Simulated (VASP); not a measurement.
# Te2Mo in VASP: notebook

The runs below take Te2Mo through single point, with PBE+D3(BJ).

Program: VASP 6.6.1. These are calculated values, not measurements. Logs are shortened: lines on timing, memory, paths and dates and some standing lists are left out, and cuts for length are marked.

### Step 1. The cell of the first run

The cell holds a slab with vacuum, 3 atoms: a = 3.364 Å, b = 3.364 Å, c = 32.000 Å, α = 90.00°, β = 90.00°, γ = 120.00°.

### Step 2. Single point, PBE+D3(BJ)

Input file INCAR:

```
SYSTEM = Te2Mo
PREC = Accurate ; ENCUT = 400
EDIFF = 1E-6 ; ISMEAR = 0
SIGMA = 0.02 ; LREAL = .False.
LASPH = .True. ; NELM = 120
ALGO = Normal ; ISIF = 2
LWAVE = .False. ; LCHARG = .True.
LDIPOL = .True. ; IDIPOL = 3
DIPOL = 0.5 0.5 0.500 ; GGA = PE
IVDW = 12 ; LELF = .True.
LVHAR = .True. ; LVACPOTAV = .True.
NBANDS = 20 ; GGA_COMPAT = .False.
NELMDL = -8
```

Input file KPOINTS:

```
regular mesh
0
Gamma
  9 9 1
  0 0 0
```

Input file POSCAR:

```
Te2Mo
1.0
    3.3640000000      0.0000000000      0.0000000000
   -1.6820000000      2.9133094583      0.0000000000
    0.0000000000      0.0000000000     32.0000000000
Mo Te
1 2
Direct
    0.0000000000      0.0000000000      0.5000000000
    0.3333333333      0.6666666667      0.5523437500
    0.3333333333      0.6666666667      0.4476562500
```

Potentials or basis: VASP PAW PBE potentials, release 64 (Mo_sv, Te).

Run with:

```console
> cat potpaw_PBE.64/Mo_sv/POTCAR potpaw_PBE.64/Te/POTCAR > POTCAR
> mpirun -np 1 vasp_std > vasp.out
```

OUTCAR:

```text
SYSTEM = Te2Mo
   PREC = Accurate
   ENCUT = 400
   EDIFF = 1E-6
   ISMEAR = 0
   LREAL = .False.
   LASPH = .True.
   NELM = 120
   ISIF = 2
   GGA = PE
   IVDW = 12
   NELMDL = -8
 IVDW          = 12

 ion  position               nearest neighbor table
   1  0.000  0.000  0.500-   2 2.56   3 2.56   2 2.56   3 2.56   2 2.56   3 2.56
   2  0.333  0.667  0.552-   1 2.56   1 2.56   1 2.56   3 3.35
   3  0.333  0.667  0.448-   1 2.56   1 2.56   1 2.56   2 3.35

  LATTYP: Found a hexagonal cell.
 ALAT       =     3.3640000000
 C/A-ratio  =     9.5124851367

  Lattice vectors:

 A1 = (   3.3640000000,   0.0000000000,   0.0000000000)
 A2 = (  -1.6820000000,   2.9133094583,   0.0000000000)
 A3 = (   0.0000000000,   0.0000000000,  32.0000000000)

Analysis of symmetry for initial positions (statically):
=====================================================================
 Subroutine PRICEL returns:
 Original cell was already a primitive cell.

 Routine SETGRP: Setting up the symmetry group for a
 hexagonal supercell.

 Subroutine GETGRP returns: Found 12 space group operations
 (whereof 12 operations were pure point group operations)
 out of a pool of 24 trial point group operations.

The static configuration has the point symmetry D_3h.

Analysis of symmetry for dynamics (positions and initial velocities):
=====================================================================
 Subroutine PRICEL returns:
 Original cell was already a primitive cell.

 Routine SETGRP: Setting up the symmetry group for a
 hexagonal supercell.

 Subroutine GETGRP returns: Found 12 space group operations
 (whereof 12 operations were pure point group operations)
 out of a pool of 24 trial point group operations.

The dynamic configuration has the point symmetry D_3h.

 Subroutine INISYM returns: Found 12 space group operations
 (whereof 12 operations are pure point group operations),
 and found     1 'primitive' translations

----------------------------------------------------------------------------------------

                                     Primitive cell

  volume of cell :     313.6119

  direct lattice vectors                    reciprocal lattice vectors
     3.364000000  0.000000000  0.000000000     0.297265161  0.171626120  0.000000000
    -1.682000000  2.913309458  0.000000000     0.000000000  0.343252241  0.000000000
     0.000000000  0.000000000 32.000000000     0.000000000  0.000000000  0.031250000
[... 78 lines left out ...]
   NFREE  =      0    steps in history (QN), initial steepest desc. (CG)
   ISIF   =      2    stress and relaxation
   ISYM   =      2    0-nonsym 1-usesym 2-fastsym
   POTIM  = 0.5000    time-step for ionic-motion
   TEBEG  =    0.0;   TEEND  =   0.0 temperature during run
   PSTRESS=    0.0 pullay stress
   NELECT =      26.0000    total number of electrons
   NUPDOWN=      -1.0000    fix difference up-down
   EMIN   =  10.00;   EMAX   =-10.00  energy-range for DOS
   EFERMI =   0.00;   METHOD = LEGACY
   ISMEAR =     0;   SIGMA  =   0.02  broadening in eV -4-tet -1-fermi 0-gaus
   EFERMI_NEDOS =   21; number of points for ismear=-14 and -15
   IALGO  =     38    algorithm
   IMIX   =      4    mixing-type and parameters
     AMIX     =   0.40;   BMIX     =  1.00
     AMIX_MAG =   1.60;   BMIX_MAG =  1.00
  volume/ion in A,a.u.               =     104.54       705.45
  Fermi-wavevector in a.u.,A,eV,Ry     =   0.713841  1.348965  6.933115  0.509570
  Thomas-Fermi vector in A             =   1.801585
   LORBIT       =      0    0 simple, 1 ext, 2 COOP (PROOUT), +10 PAW based schemes
   GGA     = PE    functional components
   LHFCALC =     F    Hartree Fock is set to
   AEXX    =    0.0000 exact exchange contribution
   IVDW    =    12    specifies the selected vdW correction
   LEPSILON=     F    determine dielectric tensor
   LRPA    =     F    only Hartree local field effects (RPA)
 non-spin polarized calculation
 Gauss-broadening in eV      SIGMA  =   0.02
  energy-cutoff  :      400.00
  volume of cell :      313.61
 maximum number of plane-waves:      5793
 NGX is ok and might be reduce to    24
   NGX = 11   NGY = 11   NGZ =105

 dipolmoment           0.000000      0.000000      0.000000 electrons x Angstroem

 number of electron      26.0000000 magnetization

 dipolmoment           0.000000      0.000000     -0.000000 electrons x Angstroem

 Free energy of the ion-electron system (eV)
  ---------------------------------------------------
  ext. energy  EPLUGINS =         0.00000000
  ---------------------------------------------------
  free energy    TOTEN  =       -17.07766069 eV

  energy without entropy =      -17.07766069  energy(sigma->0) =      -17.07766069

 E-fermi :  -1.8398     XC(G=0):  -2.7038

 val. band max:       -2.0656008165   @ k =   0.3333   0.3333   0.0000
 cond. band min:      -0.7509263282   @ k =   0.3333   0.3333   0.0000
 fundamental gap:      1.3146744883
 Fermi energy:        -1.8398065233

 k-point     1 :       0.0000    0.0000    0.0000
  band No.  band energies     occupation
      1     -62.3303      2.00000
      2     -36.6566      2.00000
      3     -36.4288      2.00000
      4     -36.4288      2.00000
      5     -15.4977      2.00000
      6     -14.0753      2.00000
[... 265 lines left out ...]
     19       3.7493      0.00000
     20       5.8657      0.00000

------------------------ aborting loop because EDIFF is reached ----------------------------------------

 vacuum level on the upper side and lower side of the slab       (xc-potential included)        -0.123        -0.123

 Edisp (eV)   -1.34841

 E8    (eV) :    -0.6576

  FORCE on cell =-STRESS in cart. coord.  units (eV):
  Direction    XX          YY          ZZ          XY          YZ          ZX
  --------------------------------------------------------------------------------------
  -------------------------------------------------------------------------------------
  Total       8.17943     8.17943    12.00187     0.00000     0.00000     0.00000
  in kB      41.78698    41.78698    61.31503     0.00000     0.00000     0.00000
  external pressure =       48.30 kB  Pullay stress =        0.00 kB

 VOLUME and BASIS-vectors are now :
 -----------------------------------------------------------------------------
  energy-cutoff  :      400.00
  volume of cell :      313.61
      direct lattice vectors                 reciprocal lattice vectors
     3.364000000  0.000000000  0.000000000     0.297265161  0.171626120  0.000000000
    -1.682000000  2.913309458  0.000000000     0.000000000  0.343252241  0.000000000
     0.000000000  0.000000000 32.000000000     0.000000000  0.000000000  0.031250000

 POSITION                                       TOTAL-FORCE (eV/Angst)
 -----------------------------------------------------------------------------------
      0.00000      0.00000     16.00000        -0.000000      0.000000      0.000000
     -0.00000      1.94221     17.67500         0.000000      0.000000      3.618708
     -0.00000      1.94221     14.32500         0.000000     -0.000000     -3.618708
 -----------------------------------------------------------------------------------
    total drift:                                0.000000     -0.000000     -0.000000

  FREE ENERGIE OF THE ION-ELECTRON SYSTEM (eV)
  ---------------------------------------------------
  free  energy   TOTEN  =       -18.4260718827 eV

  energy  without entropy=      -18.4260718827  energy(sigma->0) =      -18.42607188

 vacuum level on the upper side and lower side of the slab         3.085         3.085
```

stdout:

```text
POSCAR found type information on POSCAR MoTe
 POSCAR found :  2 types and       3 ions
 scaLAPACK will be used
 LDA part: xc-table for (Slater+PW92), standard interpolation
 POSCAR, INCAR and KPOINTS ok, starting setup
 FFT: planning ... GRIDC
 FFT: planning ... GRID_SOFT
 FFT: planning ... GRID
 WAVECAR not read
 entering main loop
```

It took 1.9 min on 1 thread of Intel Xeon (Emerald Rapids), shared host; peak memory 0.36 GiB.

Results:

```yaml
Free_energy: -18.4261 eV
Largest_force: 3.619 eV/Å
Band_gap_on_the_k_mesh: 1.31 eV
Dispersion_energy_per_atom: -0.449 eV
Ionisation_potential_of_the_upper_face: 5.15 eV
```

Forces in eV/Å, atoms in the order of the input:
```
Mo   0.000  0.000  0.000
Te   0.000  0.000  3.619
Te   0.000  0.000 -3.619
```

Levels at points of the mesh, in eV from the valence-band top:
| k point | band 10 | band 11 | band 12 | band 13 | band 14 | band 15 | band 16 | band 17 |
| --- | --- | --- | --- | --- | --- | --- | --- | --- |
| (0.00, 0.00, 0.00) | -1.62 | -0.98 | -0.98 | -0.44 | 4.02 | 4.02 | 4.53 | 4.59 |

Caveat: spin-orbit coupling is left out, which moves the levels of the heavy elements.

### Step 3. Single point, PBE+D3(BJ)

This run uses another cell than the first one.

Input file INCAR:

```
PREC = Accurate ; ENCUT = 400
EDIFF = 1E-6 ; ISMEAR = 0
SIGMA = 0.02 ; LREAL = F
LASPH = T ; NELM = 120
ALGO = Normal ; ISIF = 2
LWAVE = F ; LCHARG = T
LDIPOL = T ; IDIPOL = 3
DIPOL = 0.5 0.5 0.500 ; GGA = PE
IVDW = 12 ; LELF = T
LVHAR = T ; LVACPOTAV = T
NBANDS = 20 ; GGA_COMPAT = F
NELMDL = -8
```

Input file KPOINTS:

```
Automatic mesh
0
Gamma
  9 9 1
```

Input file POSCAR:

```
Te2Mo
1.0
    3.7150000000      0.0000000000      0.0000000000
   -1.8575000000      3.2172843751      0.0000000000
    0.0000000000      0.0000000000     32.0000000000
Mo Te
1 2
Direct
    0.0000000000      0.0000000000      0.5000000000
    0.3333333333      0.6666666667      0.5523437500
    0.3333333333      0.6666666667      0.4476562500
```

Potentials or basis: VASP PAW PBE potentials, release 64 (Mo_sv, Te).

Run with:

```console
> cat potpaw_PBE.64/Mo_sv/POTCAR potpaw_PBE.64/Te/POTCAR > POTCAR
> mpirun -np 1 vasp_std > vasp.out
```

Wall time 2.4 min (1 thread of Intel Xeon (Emerald Rapids), shared host); peak memory 0.35 GiB.

Results (log left out):

- Free energy: -18.9055 eV
- Largest force: 1.039 eV/Å
- Band gap on the k mesh: 0.42 eV (least direct gap 0.70 eV)
- Dispersion energy per atom: -0.367 eV
- Ionisation potential of the upper face: 5.03 eV

Forces on the atoms (eV/Å):
```
Mo   0.000  0.000  0.000
Te   0.000  0.000  1.039
Te   0.000  0.000 -1.039
```

Levels at points of the mesh, in eV from the valence-band top:
| k point | band 11 | band 12 | band 13 | band 14 | band 15 | band 16 |
| --- | --- | --- | --- | --- | --- | --- |
| (0.00, 0.00, 0.00) | -1.35 | -1.01 | 0.00 | 2.63 | 2.63 | 3.01 |

Caveat: spin-orbit coupling is left out, which moves the levels of the heavy elements.

### Step 4. Single point, PBE+D3(BJ)

This run uses another cell than the first one.

Input file INCAR:

```
SYSTEM = Te2Mo
PREC = Accurate
ENCUT = 400
EDIFF = 1E-6
ISMEAR = 0
SIGMA = 0.02
LREAL = .FALSE.
LASPH = .TRUE.
NELM = 120
ALGO = Normal
ISIF = 2
LWAVE = .FALSE.
LCHARG = .FALSE.
LDIPOL = .TRUE.
IDIPOL = 3
DIPOL = 0.5 0.5 0.500
GGA = PE
IVDW = 12
NBANDS = 20
GGA_COMPAT = .FALSE.
NELMDL = -8
```

Input file KPOINTS:

```
regular mesh
0
G
  9 9 1
  0 0 0
```

Input file POSCAR:

```
Te2Mo
1.0
    3.6450000000      0.0000000000      0.0000000000
   -1.8225000000      3.1566625968      0.0000000000
    0.0000000000      0.0000000000     32.0000000000
Mo Te
1 2
Direct
    0.0000000000      0.0000000000      0.5000000000
    0.3333333333      0.6666666667      0.5538125000
    0.3333333333      0.6666666667      0.4461875000
```

Run with:

```console
> cat potpaw_PBE.64/Mo_sv/POTCAR potpaw_PBE.64/Te/POTCAR > POTCAR
> mpirun -np 1 vasp_std > vasp.out
```

It took 53 s on 1 thread of Intel Xeon 8481C, shared host; peak memory 0.35 GiB.

The run converged. Its results:

```
Free energy                : -19.0712 eV
Largest force              : 0.658 eV/Å
Band gap on the k mesh     : 0.83 eV
Dispersion energy per atom : -0.378 eV
```

Forces on the atoms (eV/Å):
```
Mo   0.000  0.000  0.000
Te   0.000  0.000  0.658
Te   0.000  0.000 -0.658
```

Levels at points of the mesh, in eV from the valence-band top:
| k point | band 9 | band 10 | band 11 | band 12 | band 13 | band 14 | band 15 | band 16 | band 17 | band 18 |
| --- | --- | --- | --- | --- | --- | --- | --- | --- | --- | --- |
| (0.00, 0.00, 0.00) | -1.90 | -1.12 | -1.02 | -1.02 | 0.00 | 2.96 | 2.96 | 3.32 | 3.32 | 4.45 |

Caveat: spin-orbit coupling is left out, which moves the levels of the heavy elements.

### Step 5. Single point, PBE+D3(BJ)

This run uses another cell than the first one.

Input file INCAR:

```
PREC     = Accurate       # precision mode
ENCUT    = 400            # plane-wave cutoff, eV
EDIFF    = 1E-6           # SCF threshold, eV
ISMEAR   = 0              # smearing method
SIGMA    = 0.02           # smearing width, eV
LREAL    = F              # projectors in reciprocal space
LASPH    = T              # aspherical terms in the spheres
NELM     = 120            # most SCF steps
ALGO     = Normal         # electronic algorithm
ISIF     = 2              # what is computed and relaxed
LWAVE    = F              # write WAVECAR
LCHARG   = F              # write CHGCAR
LDIPOL   = T            
IDIPOL   = 3            
DIPOL    = 0.5 0.5 0.500
GGA      = PE             # functional
IVDW     = 12             # dispersion correction
NBANDS   = 20             # bands
GGA_COMPAT= F            
NELMDL   = -8
```

Input file KPOINTS:

```
regular mesh
0
Gamma
  9 9 1
```

Input file POSCAR:

```
Te2Mo
1.0
    3.2940000000      0.0000000000      0.0000000000
   -1.6470000000      2.8526876801      0.0000000000
    0.0000000000      0.0000000000     32.0000000000
Mo Te
1 2
Direct
    0.0000000000      0.0000000000      0.5000000000
    0.3333333333      0.6666666667      0.5582500000
    0.3333333333      0.6666666667      0.4417500000
```

Run with:

```console
> cat potpaw_PBE.64/Mo_sv/POTCAR potpaw_PBE.64/Te/POTCAR > POTCAR
> mpirun -np 1 vasp_std > vasp.out
```

Run time: 3.2 min. Hardware: 1 thread of Intel Xeon (Emerald Rapids), shared host; peak memory 0.35 GiB.

It converged, with:

```yaml
Free_energy: -18.8915 eV
Largest_force: 0.582 eV/Å
Band_gap_on_the_k_mesh: 0.86 eV (least direct gap 1.42 eV)
Dispersion_energy_per_atom: -0.449 eV
```

Forces on the atoms (eV/Å):
```
Mo   0.000  0.000  0.000
Te   0.000  0.000  0.582
Te   0.000  0.000 -0.582
```

Levels at points of the mesh, in eV from the valence-band top:
| k point | band 9 | band 10 | band 11 | band 12 | band 13 | band 14 | band 15 | band 16 | band 17 | band 18 |
| --- | --- | --- | --- | --- | --- | --- | --- | --- | --- | --- |
| (0.00, 0.00, 0.00) | -1.64 | -1.64 | -1.51 | -0.77 | -0.77 | 3.65 | 3.76 | 3.76 | 3.85 | 4.04 |

Caveat: spin-orbit coupling is left out, which moves the levels of the heavy elements.

### Step 6. Single point, PBE+D3(BJ)

This run uses another cell than the first one.

Input file INCAR:

```
PREC = Accurate
ENCUT = 400
EDIFF = 1E-6
ISMEAR = 0
SIGMA = 0.02
LREAL = F
LASPH = T
NELM = 120
ALGO = Normal
ISIF = 2
LWAVE = F
LCHARG = T
LDIPOL = T
IDIPOL = 3
DIPOL = 0.5 0.5 0.500
GGA = PE
IVDW = 12
LELF = T
LVHAR = T
LVACPOTAV = T
NBANDS = 20
GGA_COMPAT = F
NELMDL = -8
```

KPOINTS is that of step 5.

Input file POSCAR:

```
Te2Mo
1.0
    3.2940000000      0.0000000000      0.0000000000
   -1.6470000000      2.8526876801      0.0000000000
    0.0000000000      0.0000000000     32.0000000000
Mo Te
1 2
Direct
    0.0000000000      0.0000000000      0.5000000000
    0.3333333333      0.6666666667      0.5567656250
    0.3333333333      0.6666666667      0.4432343750
```

Potentials or basis: VASP PAW PBE potentials, release 64 (Mo_sv, Te).

Run with:

```console
> cat potpaw_PBE.64/Mo_sv/POTCAR potpaw_PBE.64/Te/POTCAR > POTCAR
> mpirun -np 1 vasp_std > vasp.out
```

Run time: 1.7 min. Hardware: 1 thread of Intel Xeon 8481C, shared host; peak memory 0.36 GiB.

The run converged. Its results:

```yaml
Free_energy: -18.7998 eV
Largest_force: 1.367 eV/Å
Band_gap_on_the_k_mesh: 1.06 eV (least direct gap 1.60 eV)
Dispersion_energy_per_atom: -0.454 eV
Ionisation_potential_of_the_upper_face: 4.52 eV
```

Forces on the atoms (eV/Å):
```
Mo   0.000  0.000  0.000
Te   0.000  0.000  1.367
Te   0.000  0.000 -1.367
```

Levels at points of the mesh, in eV from the valence-band top:
```tsv
k point	band 9	band 10	band 11	band 12	band 13	band 14	band 15	band 16	band 17	band 18
(0.00, 0.00, 0.00)	-1.74	-1.74	-1.34	-0.83	-0.83	3.83	3.88	3.88	4.01	4.23
```

Caveat: spin-orbit coupling is left out, which moves the levels of the heavy elements.

### Step 7. Overview

| cell | gap on the mesh (eV) | largest force (eV/Å) |
| --- | --- | --- |
| a = 3.364, b = 3.364, c = 32.000 Å, angles 90.0, 90.0, 120.0°, 3 atoms, atomic positions A | 1.31 | 3.62 |
| a = 3.715, b = 3.715, c = 32.000 Å, angles 90.0, 90.0, 120.0°, 3 atoms, atomic positions A | 0.42 | 1.04 |
| a = 3.645, b = 3.645, c = 32.000 Å, angles 90.0, 90.0, 120.0°, 3 atoms, atomic positions B | 0.83 | 0.66 |
| a = 3.294, b = 3.294, c = 32.000 Å, angles 90.0, 90.0, 120.0°, 3 atoms, atomic positions C | 0.86 | 0.58 |
| a = 3.294, b = 3.294, c = 32.000 Å, angles 90.0, 90.0, 120.0°, 3 atoms, atomic positions D | 1.06 | 1.37 |

Alike in all rows: task single point; level PBE+D3(BJ); potentials or basis VASP PAW PBE potentials, release 64 (Mo_sv, Te); no spin polarisation; k mesh 9 × 9 × 1; cutoff (eV) 400; smearing gaussian 0.02 eV.

Caveats: spin-orbit coupling is left out, which moves the levels of the heavy elements.

Total energies depend on the potentials used, so only differences within one code and one set of settings carry meaning.
